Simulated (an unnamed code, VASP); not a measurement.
Al2Cu in VASP and in the unnamed code

```
Al Cu
1.0
    -2.02736    2.02736    3.11785
     2.02736   -2.02736    3.11785
     2.02736    2.02736   -3.11785
Al Cu
2 1
Direct
  0.75000 0.25000 0.50000
  0.25000 0.75000 0.50000
  0.50000 0.50000 0.00000
```

Change from the starting cell: strain +0.0875 x Voigt [0, 0, 1, 0, 0, 0], atoms carried along.

Alike in both runs: task single point; functional r2SCAN; k mesh 16 × 16 × 16; occupations gaussian, width 0.15 eV; no spin polarisation.

|  | VASP | unnamed code |
| --- | --- | --- |
| version | VASP 6.6.1 | unnamed code |
| potentials or method | VASP PAW PBE potentials, release 64 (Al, Cu) | scalar-relativistic, plane waves, PAW |
| plane-wave cutoff (eV) | 520 | 500 |
| valence electrons in the cell | 17 | 25 |

|  | VASP | unnamed code | unnamed code less VASP |
| --- | --- | --- | --- |
| gap on the k mesh at the Fermi level (eV) | none | none | - |
| pressure (GPa) | -7.2 | -7.1 | +0.03 |
| traceless stress, the component that is largest in VASP (GPa) | -4.28 | -4.34 | -0.057 |

VASP's potentials were made for PBE, not for r2SCAN. A gap of «none» marks a metal or a gap that the smearing closes. VASP's potentials hold 17 valence electrons a cell and the unnamed code's 25, so a difference there can come from the potentials and not from the codes.

Run times:

- unnamed code: 28 s of wall time on 1 thread of an Intel Xeon at 2.7 GHz, started by `dft run input.yaml --threads 1 --pin off --max-ram 2560MiB --backend cpu --events-out ev --progress --plain --runs-dir out`.

Each time is that of a single run on a host shared with other jobs, which can slow it. A time includes anything else that the run computed. The unnamed code was a development build. These times show the scale of the cost.
